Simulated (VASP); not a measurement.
# NaBI2 (P-3m1) in VASP: notebook

NaBI2 is run at these levels: PBE; tasks: single point, relaxation of cell and atoms.

Program: VASP 6.6.1. These are calculated values, not measurements. Logs are shortened: lines on timing, memory, paths and dates and some standing lists are left out, and cuts for length are marked.

## Step 1: The cell of the first run

The structure is trigonal, space group P-3m1 (No. 164). The conventional cell has a = 4.174 Å, b = 4.174 Å, c = 6.469 Å, α = 90.00°, β = 90.00°, γ = 120.00°. Na (site symmetry -3m) has 6 I at 2.90 Å and 2 B at 3.23 Å within 3.8 Å. Within 3.8 Å of B (site symmetry -3m) lie 6 I at 2.90 Å and 2 Na at 3.23 Å. I (site symmetry 3m) has 3 Na at 2.90 Å and 3 B at 2.90 Å within 3.8 Å.

## Step 2: Single point, PBE

Input file INCAR:

```
SYSTEM = NaBI2
PREC     = Accurate       ! precision mode
ENCUT    = 520            ! plane-wave cutoff, eV
EDIFF    = 1E-6           ! SCF threshold, eV
ISMEAR   = 0              ! smearing method
SIGMA    = 0.1            ! smearing width, eV
LREAL    = .FALSE.        ! projectors in reciprocal space
LASPH    = .TRUE.         ! aspherical terms in the spheres
NELM     = 80             ! most SCF steps
ALGO     = Normal         ! electronic algorithm
ISIF     = 2              ! what is computed and relaxed
LWAVE    = .FALSE.        ! write WAVECAR
LCHARG   = .FALSE.        ! write CHGCAR
GGA      = PE             ! functional
NBANDS   = 20             ! bands
```

Input file KPOINTS:

```
Automatic mesh
0
G
  6 6 4
  0 0 0
```

Input file POSCAR:

```
NaBI2
1.0
    4.1736682200      0.0000000000      0.0000000000
   -2.0868341100      3.6145027000      0.0000000000
    0.0000000000      0.0000000000      6.4691857400
Na B I
1 1 2
Direct
    0.0000000000      0.0000000000      0.0000000000
    0.0000000000      0.0000000000      0.5000000000
    0.3333333300      0.6666666700      0.2500000000
    0.6666666700      0.3333333300      0.7500000000
```

Potentials or basis: VASP PAW PBE potentials, release 64 (Na_pv, B, I).

Launch:

```
> cat potpaw_PBE.64/Na_pv/POTCAR potpaw_PBE.64/B/POTCAR potpaw_PBE.64/I/POTCAR > POTCAR
> mpirun -np 1 vasp_std > vasp.out
```

OUTCAR:

```text
SYSTEM = NaBI2
   PREC = Accurate
   ENCUT = 520
   EDIFF = 1E-6
   ISMEAR = 0
   LREAL = .FALSE.
   LASPH = .TRUE.
   NELM = 80
   ISIF = 2
   GGA = PE

 ion  position               nearest neighbor table
   1  0.000  0.000  0.000-   3 2.90   4 2.90   3 2.90   4 2.90   4 2.90   3 2.90
   2  0.000  0.000  0.500-
   3  0.333  0.667  0.250-   1 2.90   1 2.90   1 2.90
   4  0.667  0.333  0.750-   1 2.90   1 2.90   1 2.90

  LATTYP: Found a hexagonal cell.
 ALAT       =     4.1736682200
 C/A-ratio  =     1.5499999998

  Lattice vectors:

 A1 = (   4.1736682200,   0.0000000000,   0.0000000000)
 A2 = (  -2.0868341100,   3.6145027000,   0.0000000000)
 A3 = (   0.0000000000,   0.0000000000,   6.4691857400)

Analysis of symmetry for initial positions (statically):
=====================================================================
 Subroutine PRICEL returns:
 Original cell was already a primitive cell.

 Routine SETGRP: Setting up the symmetry group for a
 hexagonal supercell.

 Subroutine GETGRP returns: Found 12 space group operations
 (whereof 12 operations were pure point group operations)
 out of a pool of 24 trial point group operations.

The static configuration has the point symmetry D_3d.

Analysis of symmetry for dynamics (positions and initial velocities):
=====================================================================
 Subroutine PRICEL returns:
 Original cell was already a primitive cell.

 Routine SETGRP: Setting up the symmetry group for a
 hexagonal supercell.

 Subroutine GETGRP returns: Found 12 space group operations
 (whereof 12 operations were pure point group operations)
 out of a pool of 24 trial point group operations.

The dynamic configuration has the point symmetry D_3d.

 Subroutine INISYM returns: Found 12 space group operations
 (whereof 12 operations are pure point group operations),
 and found     1 'primitive' translations

----------------------------------------------------------------------------------------

                                     Primitive cell

  volume of cell :      97.5924

  direct lattice vectors                    reciprocal lattice vectors
     4.173668220  0.000000000  0.000000000     0.239597387  0.138331616  0.000000000
    -2.086834110  3.614502700  0.000000000     0.000000000  0.276663232  0.000000000
     0.000000000  0.000000000  6.469185740     0.000000000  0.000000000  0.154578959

  length of vectors
     4.173668220  4.173668215  6.469185740     0.276663232  0.276663232  0.154578959

  position of ions in fractional coordinates (direct lattice)
     0.000000000  0.000000000  0.000000000
     0.000000000  0.000000000  0.500000000
     0.333333330  0.666666670  0.250000000
     0.666666670  0.333333330  0.750000000

  ion indices of the primitive-cell ions
   primitive index   ion index
                 1           1
                 2           2
                 3           3
                 4           4

----------------------------------------------------------------------------------------

 KPOINTS: Automatic mesh

Automatic generation of k-mesh.
 Grid dimensions read from file:
 generate k-points for:    6    6    4

 Generating k-lattice:

  Cartesian coordinates                     Fractional coordinates (reciprocal lattice)
     0.039932898  0.023055269  0.000000000     0.166666667  0.000000000  0.000000000
     0.000000000  0.046110539  0.000000000     0.000000000  0.166666667  0.000000000
     0.000000000  0.000000000  0.038644740     0.000000000  0.000000000  0.250000000

  Length of vectors
     0.046110539  0.046110539  0.038644740

  Shift w.r.t. Gamma in fractional coordinates (k-lattice)
     0.000000000  0.000000000  0.000000000

 Subroutine IBZKPT returns following result:
 ===========================================

 Found     24 irreducible k-points:

 Following reciprocal coordinates:
            Coordinates               Weight
  0.000000  0.000000  0.000000      1.000000
  0.166667  0.000000  0.000000      6.000000
  0.333333  0.000000  0.000000      6.000000
  0.500000  0.000000  0.000000      3.000000
  0.166667  0.166667  0.000000      6.000000
  0.333333  0.166667  0.000000     12.000000
[... 16 lines left out ...]
  0.333333  0.166667  0.500000     12.000000
  0.333333  0.333333  0.500000      2.000000
   k-points           NKPTS =     24   k-points in BZ     NKDIM =     24   number of bands    NBANDS=     20
   number of dos      NEDOS =    301   number of ions     NIONS =      4
   total plane-waves  NPLWV =  49152
   dimension x,y,z NGX =    32 NGY =   32 NGZ =   48
   dimension x,y,z NGXF=    64 NGYF=   64 NGZF=   96
   ions per type =               1   1   2
   NGX,Y,Z   is equivalent  to a cutoff of  12.75, 12.75, 12.34 a.u.
   NGXF,Y,Z  is equivalent  to a cutoff of  25.49, 25.49, 24.67 a.u.
 SYSTEM =  NaBI2
   PREC   = accura    normal or accurate (medium, high low for compatibility)
   ISTART =      0    job   : 0-new  1-cont  2-samecut
   ICHARG =      2    charge: 1-file 2-atom 10-const
   ISPIN  =      1    spin polarized calculation?
   LNONCOLLINEAR =      F non collinear calculations
   LSORBIT =      F    spin-orbit coupling
   LASPH  =      T    aspherical Exc in radial PAW
   ENCUT  =  520.0 eV  38.22 Ry    6.18 a.u.   7.76  7.76 12.03*2*pi/ulx,y,z
   NELM   =     80;   NELMIN=  2; NELMDL= -5     # of ELM steps
   EDIFF  = 0.1E-05   stopping-criterion for ELM
   LREAL  =      F    real-space projection
   EDIFFG = 0.1E-04   stopping-criterion for IOM
   NSW    =      0    number of steps for IOM
   IBRION =     -1    ionic relax: 0-MD 1-quasi-New 2-CG
   NFREE  =      0    steps in history (QN), initial steepest desc. (CG)
   ISIF   =      2    stress and relaxation
   ISYM   =      2    0-nonsym 1-usesym 2-fastsym
   POTIM  = 0.5000    time-step for ionic-motion
   TEBEG  =    0.0;   TEEND  =   0.0 temperature during run
   PSTRESS=    0.0 pullay stress
   NELECT =      24.0000    total number of electrons
   NUPDOWN=      -1.0000    fix difference up-down
   EMIN   =  10.00;   EMAX   =-10.00  energy-range for DOS
   EFERMI =   0.00;   METHOD = LEGACY
   ISMEAR =     0;   SIGMA  =   0.10  broadening in eV -4-tet -1-fermi 0-gaus
   EFERMI_NEDOS =   21; number of points for ismear=-14 and -15
   IALGO  =     38    algorithm
   IMIX   =      4    mixing-type and parameters
     AMIX     =   0.40;   BMIX     =  1.00
     AMIX_MAG =   1.60;   BMIX_MAG =  1.00
  volume/ion in A,a.u.               =      24.40       164.65
  Fermi-wavevector in a.u.,A,eV,Ry     =   1.025667  1.938230 14.313242  1.051994
  Thomas-Fermi vector in A             =   2.159520
   LORBIT       =      0    0 simple, 1 ext, 2 COOP (PROOUT), +10 PAW based schemes
   GGA     = PE    functional components
   LHFCALC =     F    Hartree Fock is set to
   AEXX    =    0.0000 exact exchange contribution
   IVDW    =     0    specifies the selected vdW correction
   LEPSILON=     F    determine dielectric tensor
   LRPA    =     F    only Hartree local field effects (RPA)
 non-spin polarized calculation
 Gauss-broadening in eV      SIGMA  =   0.10
  energy-cutoff  :      520.00
  volume of cell :       97.59
 maximum number of plane-waves:      2659
 NGX is ok and might be reduce to    32

 number of electron      24.0000004 magnetization

 Free energy of the ion-electron system (eV)
  ---------------------------------------------------
  ext. energy  EPLUGINS =         0.00000000
  ---------------------------------------------------
  free energy    TOTEN  =        -9.50099646 eV

  energy without entropy =       -9.50099646  energy(sigma->0) =       -9.50099646

 E-fermi :   4.7440     XC(G=0):  -9.1422

 val. band max:        4.3361720476   @ k =   0.0000   0.0000   0.5000
 cond. band min:       5.6748744590   @ k =   0.0000   0.0000   0.5000
 fundamental gap:      1.3387024114
 Fermi energy:         4.7440493458

 k-point     1 :       0.0000    0.0000    0.0000
  band No.  band energies     occupation
      1     -18.9988      2.00000
      2     -18.9860      2.00000
      3     -18.9860      2.00000
      4      -9.0224      2.00000
      5      -8.0344      2.00000
      6      -1.6783      2.00000
[... 12 lines left out ...]
     19      11.7368      0.00000
     20      11.7368      0.00000

 k-point     2 :       0.1667    0.0000    0.0000
  band No.  band energies     occupation
      1     -18.9974      2.00000
      2     -18.9906      2.00000
      3     -18.9869      2.00000
      4      -8.8616      2.00000
      5      -7.9769      2.00000
      6      -1.5477      2.00000
[... 12 lines left out ...]
     19      11.8865      0.00000
     20      12.1909      0.00000

 k-point     3 :       0.3333    0.0000    0.0000
  band No.  band energies     occupation
      1     -18.9998      2.00000
      2     -18.9943      2.00000
      3     -18.9886      2.00000
      4      -8.4679      2.00000
      5      -7.8925      2.00000
      6      -1.5849      2.00000
[... 12 lines left out ...]
     19      12.5621      0.00000
     20      12.7376      0.00000

 k-point     4 :       0.5000    0.0000    0.0000
  band No.  band energies     occupation
      1     -19.0043      2.00000
      2     -18.9929      2.00000
      3     -18.9895      2.00000
      4      -8.1704      2.00000
      5      -7.9252      2.00000
      6      -1.8817      2.00000
[... 429 lines left out ...]
 k-point    23 :       0.3333    0.1667    0.5000
  band No.  band energies     occupation
      1     -19.0016      2.00000
      2     -18.9933      2.00000
      3     -18.9917      2.00000
      4      -8.0725      2.00000
      5      -8.0212      2.00000
      6      -1.8158      2.00000
[... 12 lines left out ...]
     19      12.2263      0.00000
     20      12.8728      0.00000

 k-point    24 :       0.3333    0.3333    0.5000
  band No.  band energies     occupation
      1     -18.9981      2.00000
      2     -18.9981      2.00000
      3     -18.9925      2.00000
      4      -7.9706      2.00000
      5      -7.9706      2.00000
      6      -1.7999      2.00000
[... 12 lines left out ...]
     19      12.1872      0.00000
     20      12.4489      0.00000

------------------------ aborting loop because EDIFF is reached ----------------------------------------

  FORCE on cell =-STRESS in cart. coord.  units (eV):
  Direction    XX          YY          ZZ          XY          YZ          ZX
  --------------------------------------------------------------------------------------
  -------------------------------------------------------------------------------------
  Total        3.5378597      3.5378597      4.0961806     -0.0000000      0.0000000      0.0000000
  in kB       58.0811346     58.0811344     67.2471031     -0.0000000      0.0000000      0.0000000
  external PRESSURE =      61.1364574 kB  Pullay stress =       0.0000000 kB

 VOLUME and BASIS-vectors are now :
 -----------------------------------------------------------------------------
  energy-cutoff  :      520.00
  volume of cell :       97.59
      direct lattice vectors                 reciprocal lattice vectors
     4.173668220  0.000000000  0.000000000     0.239597387  0.138331616  0.000000000
    -2.086834110  3.614502700  0.000000000     0.000000000  0.276663232  0.000000000
     0.000000000  0.000000000  6.469185740     0.000000000  0.000000000  0.154578959

 POSITION                                       TOTAL-FORCE (eV/Angst)
 -----------------------------------------------------------------------------------
      0.00000      0.00000      0.00000         0.000000      0.000000     -0.000000
      0.00000      0.00000      3.23459         0.000000      0.000000     -0.000000
     -0.00000      2.40967      1.61730         0.000000      0.000000      0.982172
      2.08683      1.20483      4.85189        -0.000000      0.000000     -0.982172
 -----------------------------------------------------------------------------------
    total drift:                                0.000000     -0.000000     -0.000000

  FREE ENERGIE OF THE ION-ELECTRON SYSTEM (eV)
  ---------------------------------------------------
  free  energy   TOTEN  =        -9.5009964585 eV

  energy  without entropy=       -9.5009964584  energy(sigma->0) =       -9.50099646
```

It took 29 s on 1 thread of Intel Xeon (Emerald Rapids), shared host; peak memory 0.23 GiB.

What came out:

| Property | Result |
| --- | --- |
| Free energy | -9.5010 eV |
| Pressure | 6.1 GPa |
| Largest force | 0.982 eV/Å |
| Band gap on the k mesh | 1.34 eV |

Forces in eV/Å, atoms in the order of the input:
```
Na   0.000  0.000  0.000
B    0.000  0.000  0.000
I    0.000  0.000  0.982
I    0.000  0.000 -0.982
```

Caveat: the cell stands under pressure; spin-orbit coupling is left out, which moves the levels of the heavy elements. A k mesh can miss the band edges.

## Step 3: Single point, PBE

This run uses another cell than the first one, of 29.17 Å³/atom.

Input file INCAR:

```
PREC     = Accurate       # precision mode
ENCUT    = 520            # plane-wave cutoff, eV
EDIFF    = 1E-7           # SCF threshold, eV
ISMEAR   = 0              # smearing method
SIGMA    = 0.1            # smearing width, eV
LREAL    = False          # projectors in reciprocal space
LASPH    = True           # aspherical terms in the spheres
NELM     = 60             # most SCF steps
ALGO     = Normal         # electronic algorithm
ISIF     = 2              # what is computed and relaxed
LWAVE    = False          # write WAVECAR
LCHARG   = True           # write CHGCAR
GGA      = PE             # functional
LELF     = True           # ELF
LVHAR    = True         
NBANDS   = 20             # bands
```

Input file KPOINTS:

```
Automatic mesh
0
Gamma
  6 6 4
```

Input file POSCAR:

```
NaBI2
1.0
    4.3451264455      0.0000000000      0.0000000000
   -2.1725632227      3.7629898844      0.0000000000
    0.0000000000      0.0000000000      7.1356087753
Na B I
1 1 2
Direct
    0.0000000000      0.0000000000      0.0000000000
    0.0000000000      0.0000000000      0.5000000000
    0.3333333333      0.6666666667      0.2767414763
    0.6666666667      0.3333333333      0.7232585237
```

Potentials or basis: VASP PAW PBE potentials, release 64 (Na_pv, B, I).

Launch:

```
> cat potpaw_PBE.64/Na_pv/POTCAR potpaw_PBE.64/B/POTCAR potpaw_PBE.64/I/POTCAR > POTCAR
> mpirun -np 1 vasp_std > vasp.out
```

It took 41 s on 1 thread of Intel Xeon (Emerald Rapids), shared host; peak memory 0.25 GiB.

Results (log left out):

| Item | Value |
| --- | --- |
| Free energy | -9.9852 eV |
| Pressure | 0.0 GPa |
| Largest force | 0.039 eV/Å |
| Band gap on the k mesh | 1.54 eV (least direct gap 1.85 eV) |

Forces on the atoms (eV/Å):
```
Na   0.000  0.000  0.000
B    0.000  0.000  0.000
I    0.000  0.000  0.039
I    0.000  0.000 -0.039
```

Stress tensor (GPa, compression positive):
```
-0.17  0.00  0.00
 0.00 -0.17  0.00
 0.00  0.00  0.37
```

Levels at points of the mesh, in eV from the valence-band top:
| k point | band 9 | band 10 | band 11 | band 12 | band 13 | band 14 | band 15 | band 16 |
| --- | --- | --- | --- | --- | --- | --- | --- | --- |
| (0.00, 0.00, 0.00) | -1.16 | -1.13 | -1.13 | -0.92 | 1.69 | 2.41 | 2.41 | 4.87 |
| (0.50, 0.00, 0.00) | -2.31 | -1.72 | -1.08 | -0.65 | 2.19 | 2.91 | 3.79 | 4.74 |
| (0.00, 0.00, 0.50) | -1.24 | -1.03 | -1.03 | -0.31 | 1.54 | 2.30 | 2.30 | 5.83 |
| (0.50, 0.00, 0.50) | -2.04 | -1.55 | -1.27 | -0.78 | 2.58 | 2.82 | 3.17 | 5.37 |

Caveat: spin-orbit coupling is left out, which moves the levels of the heavy elements. A k mesh can miss the band edges.

[end of part 1 of 2]
